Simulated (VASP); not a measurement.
# NaRu (P4/mmm) in VASP: relaxation of cell and atoms with PBE

Aim: the relaxation of cell and atoms of NaRu with PBE.

All numbers are computed with VASP 6.6.1; they aren't measurements. Logs are shortened: lines on timing, memory, paths and dates and some standing lists are left out, and cuts for length are marked.

### 1 The cell of the first run

Symmetry: P4/mmm, No. 123, tetragonal system. The conventional cell has a = 2.996 Å, b = 2.996 Å, c = 3.927 Å, α = 90.00°, β = 90.00°, γ = 90.00°. Within 4.0 Å of Na (site symmetry 4/mmm) lie 8 Ru at 2.89 Å and 6 Na at 3.00 to 3.93 Å. Within 4.0 Å of Ru (site symmetry 4/mmm) lie 8 Na at 2.89 Å and 6 Ru at 3.00 to 3.93 Å.

### 2 Relaxation of cell and atoms, PBE

INCAR reads:

```
PREC = Accurate
ENCUT = 600
EDIFF = 1E-6
ISMEAR = 0
SIGMA = 0.1
LREAL = F
LASPH = T
NELM = 100
ALGO = Fast
ISIF = 3
LWAVE = F
LCHARG = F
GGA = PE
IBRION = 2
NSW = 100
EDIFFG = -0.01
```

KPOINTS reads:

```
Automatic mesh
0
Gamma
  18 18 14
```

POSCAR reads:

```
NaRu
1.0
    2.9961142021      0.0000000000      0.0000000000
    0.0000000000      2.9961142021      0.0000000000
    0.0000000000      0.0000000000      3.9270496863
Na Ru
1 1
Direct
    0.5000000000      0.5000000000      0.5000000000
    0.0000000000      0.0000000000      0.0000000000
```

Potentials or basis: VASP PAW PBE potentials, release 64 (Na_pv, Ru_pv).

The run is started by

```bash
> cat potpaw_PBE.64/Na_pv/POTCAR potpaw_PBE.64/Ru_pv/POTCAR > POTCAR
> mpirun -np 1 vasp_std > vasp.out
```

OUTCAR:

```text
PREC = Accurate
   ENCUT = 600
   EDIFF = 1E-6
   ISMEAR = 0
   LREAL = F
   LASPH = T
   NELM = 100
   ISIF = 3
   GGA = PE
   IBRION = 2
   NSW = 100
   EDIFFG = -0.01

 ion  position               nearest neighbor table
   1  0.500  0.500  0.500-   2 2.89   2 2.89   2 2.89   2 2.89   2 2.89   2 2.89   2 2.89   2 2.89

   2  0.000  0.000  0.000-   1 2.89   1 2.89   1 2.89   1 2.89   1 2.89   1 2.89   1 2.89   1 2.89

  LATTYP: Found a simple tetragonal cell.
 ALAT       =     2.9961142021
 C/A-ratio  =     1.3107142857

  Lattice vectors:

 A1 = (   2.9961142021,   0.0000000000,   0.0000000000)
 A2 = (   0.0000000000,   2.9961142021,   0.0000000000)
 A3 = (   0.0000000000,   0.0000000000,   3.9270496863)

Analysis of symmetry for initial positions (statically):
=====================================================================
 Subroutine PRICEL returns:
 Original cell was already a primitive cell.

 Routine SETGRP: Setting up the symmetry group for a
 simple tetragonal supercell.

 Subroutine GETGRP returns: Found 16 space group operations
 (whereof 16 operations were pure point group operations)
 out of a pool of 16 trial point group operations.

The static configuration has the point symmetry D_4h.

Analysis of symmetry for dynamics (positions and initial velocities):
=====================================================================
 Subroutine PRICEL returns:
 Original cell was already a primitive cell.

 Routine SETGRP: Setting up the symmetry group for a
 simple tetragonal supercell.

 Subroutine GETGRP returns: Found 16 space group operations
 (whereof 16 operations were pure point group operations)
 out of a pool of 16 trial point group operations.

The dynamic configuration has the point symmetry D_4h.

 Subroutine INISYM returns: Found 16 space group operations
 (whereof 16 operations are pure point group operations),
 and found     1 'primitive' translations

----------------------------------------------------------------------------------------

                                     Primitive cell

  volume of cell :      35.2519

  direct lattice vectors                    reciprocal lattice vectors
     2.996114202  0.000000000  0.000000000     0.333765649  0.000000000  0.000000000
     0.000000000  2.996114202  0.000000000     0.000000000  0.333765649  0.000000000
     0.000000000  0.000000000  3.927049686     0.000000000  0.000000000  0.254644092

  length of vectors
     2.996114202  2.996114202  3.927049686     0.333765649  0.333765649  0.254644092

  position of ions in fractional coordinates (direct lattice)
     0.500000000  0.500000000  0.500000000
     0.000000000  0.000000000  0.000000000

  ion indices of the primitive-cell ions
   primitive index   ion index
                 1           1
                 2           2

----------------------------------------------------------------------------------------

 KPOINTS: Automatic mesh

Automatic generation of k-mesh.
 Grid dimensions read from file:
 generate k-points for:   18   18   14

 Generating k-lattice:

  Cartesian coordinates                     Fractional coordinates (reciprocal lattice)
     0.018542536  0.000000000  0.000000000     0.055555556  0.000000000  0.000000000
     0.000000000  0.018542536  0.000000000     0.000000000  0.055555556  0.000000000
     0.000000000  0.000000000  0.018188864     0.000000000  0.000000000  0.071428571

  Length of vectors
     0.018542536  0.018542536  0.018188864

  Shift w.r.t. Gamma in fractional coordinates (k-lattice)
     0.000000000  0.000000000  0.000000000

 Subroutine IBZKPT returns following result:
 ===========================================

 Found    440 irreducible k-points:

 Following reciprocal coordinates:
            Coordinates               Weight
  0.000000  0.000000  0.000000      1.000000
  0.055556  0.000000  0.000000      4.000000
  0.111111  0.000000  0.000000      4.000000
  0.166667  0.000000  0.000000      4.000000
  0.222222  0.000000  0.000000      4.000000
  0.277778  0.000000  0.000000      4.000000
[... 16 lines left out ...]
  0.277778  0.111111  0.000000      8.000000
  0.333333  0.111111  0.000000      8.000000
 [... further k-points ...]
   k-points           NKPTS =    440   k-points in BZ     NKDIM =    440   number of bands    NBANDS=     14
   number of dos      NEDOS =    301   number of ions     NIONS =      2
   total plane-waves  NPLWV =  18432
   dimension x,y,z NGX =    24 NGY =   24 NGZ =   32
   dimension x,y,z NGXF=    48 NGYF=   48 NGZF=   64
   ions per type =               1   1
   NGX,Y,Z   is equivalent  to a cutoff of  13.32, 13.32, 13.55 a.u.
   NGXF,Y,Z  is equivalent  to a cutoff of  26.63, 26.63, 27.09 a.u.
 SYSTEM =  unknown system
   PREC   = accura    normal or accurate (medium, high low for compatibility)
   ISTART =      0    job   : 0-new  1-cont  2-samecut
   ICHARG =      2    charge: 1-file 2-atom 10-const
   ISPIN  =      1    spin polarized calculation?
   LNONCOLLINEAR =      F non collinear calculations
   LSORBIT =      F    spin-orbit coupling
   LASPH  =      T    aspherical Exc in radial PAW
   ENCUT  =  600.0 eV  44.10 Ry    6.64 a.u.   5.98  5.98  7.84*2*pi/ulx,y,z
   NELM   =    100;   NELMIN=  2; NELMDL= -5     # of ELM steps
   EDIFF  = 0.1E-05   stopping-criterion for ELM
   LREAL  =      F    real-space projection
   EDIFFG = -.1E-01   stopping-criterion for IOM
   NSW    =    100    number of steps for IOM
   IBRION =      2    ionic relax: 0-MD 1-quasi-New 2-CG
   NFREE  =      1    steps in history (QN), initial steepest desc. (CG)
   ISIF   =      3    stress and relaxation
   ISYM   =      2    0-nonsym 1-usesym 2-fastsym
   POTIM  = 0.5000    time-step for ionic-motion
   TEBEG  =    0.0;   TEEND  =   0.0 temperature during run
   PSTRESS=    0.0 pullay stress
   NELECT =      21.0000    total number of electrons
   NUPDOWN=      -1.0000    fix difference up-down
   EMIN   =  10.00;   EMAX   =-10.00  energy-range for DOS
   EFERMI =   0.00;   METHOD = LEGACY
   ISMEAR =     0;   SIGMA  =   0.10  broadening in eV -4-tet -1-fermi 0-gaus
   EFERMI_NEDOS =   21; number of points for ismear=-14 and -15
   IALGO  =     68    algorithm
   IMIX   =      4    mixing-type and parameters
     AMIX     =   0.40;   BMIX     =  1.00
     AMIX_MAG =   1.60;   BMIX_MAG =  1.00
  volume/ion in A,a.u.               =      17.63       118.95
  Fermi-wavevector in a.u.,A,eV,Ry     =   1.377485  2.603069 25.816579  1.897465
  Thomas-Fermi vector in A             =   2.502634
   LORBIT       =      0    0 simple, 1 ext, 2 COOP (PROOUT), +10 PAW based schemes
   GGA     = PE    functional components
   LHFCALC =     F    Hartree Fock is set to
   AEXX    =    0.0000 exact exchange contribution
   IVDW    =     0    specifies the selected vdW correction
   LEPSILON=     F    determine dielectric tensor
   LRPA    =     F    only Hartree local field effects (RPA)
 conjugate gradient relaxation of ions
 non-spin polarized calculation
 RMM-DIIS sequential band-by-band and
 Gauss-broadening in eV      SIGMA  =   0.10
  energy-cutoff  :      600.00
  volume of cell :       35.25
 maximum number of plane-waves:      1200
 NGX is ok and might be reduce to    24

--------------------------------------- Ionic step        1  -------------------------------------------

 number of electron      20.9999991 magnetization

 Free energy of the ion-electron system (eV)
  ---------------------------------------------------
  ext. energy  EPLUGINS =         0.00000000
  ---------------------------------------------------
  free energy    TOTEN  =        -7.86695479 eV

  energy without entropy =       -7.84255025  energy(sigma->0) =       -7.85475252

------------------------ aborting loop because EDIFF is reached ----------------------------------------

  FORCE on cell =-STRESS in cart. coord.  units (eV):
  Direction    XX          YY          ZZ          XY          YZ          ZX
  --------------------------------------------------------------------------------------
  -------------------------------------------------------------------------------------
  Total       -1.8819001     -1.8819001      2.1498304      0.0000000      0.0000000      0.0000000
  in kB      -85.5310954    -85.5310954     97.7083452      0.0000000      0.0000000      0.0000000
  external PRESSURE =     -24.4512818 kB  Pullay stress =       0.0000000 kB
[... 89 lines left out ...]
  FREE ENERGIE OF THE ION-ELECTRON SYSTEM (eV)
  ---------------------------------------------------
  free  energy   TOTEN  =        -8.7197334496 eV

  energy  without entropy=       -8.7103819651  energy(sigma->0) =       -8.71505771

[... ionic steps 4 to 12 ...]

--------------------------------------- Ionic step       13  -------------------------------------------

 number of electron      20.9999980 magnetization

------------------------ aborting loop because EDIFF is reached ----------------------------------------

  FORCE on cell =-STRESS in cart. coord.  units (eV):
  Direction    XX          YY          ZZ          XY          YZ          ZX
  --------------------------------------------------------------------------------------
  -------------------------------------------------------------------------------------
  Total        0.0152263      0.0152263      0.0732125      0.0000000      0.0000000     -0.0000000
  in kB        0.7266528      0.7266528      3.4939669      0.0000000      0.0000000     -0.0000000
  external PRESSURE =       1.6490908 kB  Pullay stress =       0.0000000 kB
[... 57 lines left out ...]
  energy  without entropy=       -9.0066618727  energy(sigma->0) =       -9.01251212

--------------------------------------- Ionic step       15  -------------------------------------------

 number of electron      20.9999979 magnetization

 Free energy of the ion-electron system (eV)
  ---------------------------------------------------
  ext. energy  EPLUGINS =         0.00000000
  ---------------------------------------------------
  free energy    TOTEN  =        -9.01838440 eV

  energy without entropy =       -9.00665687  energy(sigma->0) =       -9.01252064

 E-fermi :   6.1880     XC(G=0): -10.8355

 val. band max:        6.1872730805   @ k =   0.1667   0.1111   0.0714
 cond. band min:       6.1891093460   @ k =   0.3333   0.0556   0.2143
 fundamental gap:      0.0018362656
 Fermi energy:         6.1879810844

 k-point     1 :       0.0000    0.0000    0.0000
  band No.  band energies     occupation
      1     -36.0867      2.00000
      2     -35.9866      2.00000
      3     -35.9866      2.00000
      4     -18.1638      2.00000
      5     -18.0636      2.00000
      6     -18.0636      2.00000
      7       0.3322      2.00000
      8       1.7955      2.00000
      9       2.5816      2.00000
     10       6.5993      0.00000
     11       6.7011      0.00000
     12       6.7011      0.00000
     13       7.8015      0.00000
     14      10.2806      0.00000
[... 375 lines left out ...]
 k-point    24 :       0.3333    0.1111    0.0000
  band No.  band energies     occupation
      1     -36.5964      2.00000
      2     -36.0291      2.00000
      3     -36.0072      2.00000
      4     -18.4561      2.00000
      5     -18.0991      2.00000
      6     -18.0871      2.00000
      7       2.6476      2.00000
      8       3.4319      2.00000
      9       3.7871      2.00000
     10       4.8319      2.00000
     11       6.3395      0.03218
     12       6.3782      0.00716
     13      10.7297      0.00000
     14      11.9354      0.00000

 [... further k-points ...]
[... 5 lines left out ...]
  --------------------------------------------------------------------------------------
  -------------------------------------------------------------------------------------
  Total       -0.0018906     -0.0018906     -0.0060091      0.0000000     -0.0000000      0.0000000
  in kB       -0.0899444     -0.0899444     -0.2858845      0.0000000     -0.0000000      0.0000000
  external PRESSURE =      -0.1552577 kB  Pullay stress =       0.0000000 kB
[... 17 lines left out ...]
  FREE ENERGIE OF THE ION-ELECTRON SYSTEM (eV)
  ---------------------------------------------------
  free  energy   TOTEN  =        -9.0183844003 eV

  energy  without entropy=       -9.0066568703  energy(sigma->0) =       -9.01252064

 reached required accuracy - stopping structural energy minimisation
```

Wall time 27 min (1 thread of Intel Xeon 8259CL, shared host); peak memory 0.42 GiB.

Results:

```
Free energy                           : -9.0184 eV
Relaxed volume                        : 16.84 Å³/atom
Relaxed cell                          : a = 2.574 Å, b = 2.574 Å, c = 5.084 Å, α = 90.00°, β = 90.00°, γ = 90.00°
Space group after relaxing (to 0.1 Å) : P4/mmm (No. 123)
Energy gained by relaxing             : 575.7 meV/atom
Ionic steps                           : 15
Pressure after relaxing               : 0.0 GPa
Band gap on the k mesh                : zero (an odd number of electrons rules out a gap without spin polarisation)
```

Step by step:
```tsv
step	energy change (eV)	largest force (eV/Å)	pressure (GPa)	volume (Å³)
1	0.0000	0.0000	-2.45	35.25
2	-0.3322	0.0000	-0.52	33.79
3	-0.8528	0.0000	21.94	28.51
4	-0.9219	0.0000	8.81	30.50
5	-0.9479	0.0000	13.74	29.60
6	-1.0542	0.0000	10.95	30.52
7	-1.0582	0.0000	9.23	31.44
8	-1.0692	0.0000	9.77	31.07
9	-1.1345	0.0000	4.09	32.40
10	-1.1513	0.0000	-0.03	33.66
11	-1.1513	0.0000	0.07	33.61
12	-1.1513	0.0000	0.23	33.55
13	-1.1513	0.0000	0.16	33.57
14	-1.1514	0.0000	0.17	33.62
15	-1.1514	0.0000	-0.02	33.68
```

Final structure:
```
Na Ru
1.0
     2.57382    0.00000    0.00000
     0.00000    2.57382    0.00000
     0.00000    0.00000    5.08365
Na Ru
1 1
Direct
  0.50000 0.50000 0.50000
  0.00000 0.00000 0.00000
```

Levels at points of the mesh, in eV from the Fermi level:
```csv
k point,band 6,band 7,band 8,band 9,band 10,band 11,band 12,band 13,band 14
"(0.00, 0.00, 0.00)",-24.25,-5.86,-4.39,-3.61,0.41,0.51,0.51,1.61,4.09
"(0.50, 0.00, 0.00)",-24.20,-3.62,-3.41,-1.52,-0.60,0.66,0.89,4.58,4.95
"(0.50, 0.50, 0.00)",-24.21,-4.91,-2.39,-2.39,-0.30,3.32,5.96,5.96,7.25
"(0.00, 0.00, 0.50)",-24.25,-5.32,-4.39,-2.95,-2.36,0.51,0.51,1.61,7.34
"(0.50, 0.00, 0.50)",-24.20,-3.64,-3.61,-0.94,-0.60,0.88,1.37,1.93,6.42
"(0.50, 0.50, 0.50)",-24.21,-4.87,-2.40,-2.40,0.07,3.32,5.54,6.69,6.69
```

Caveat: a cell axis changed by over 15 % at a fixed basis, so the end point is rough.
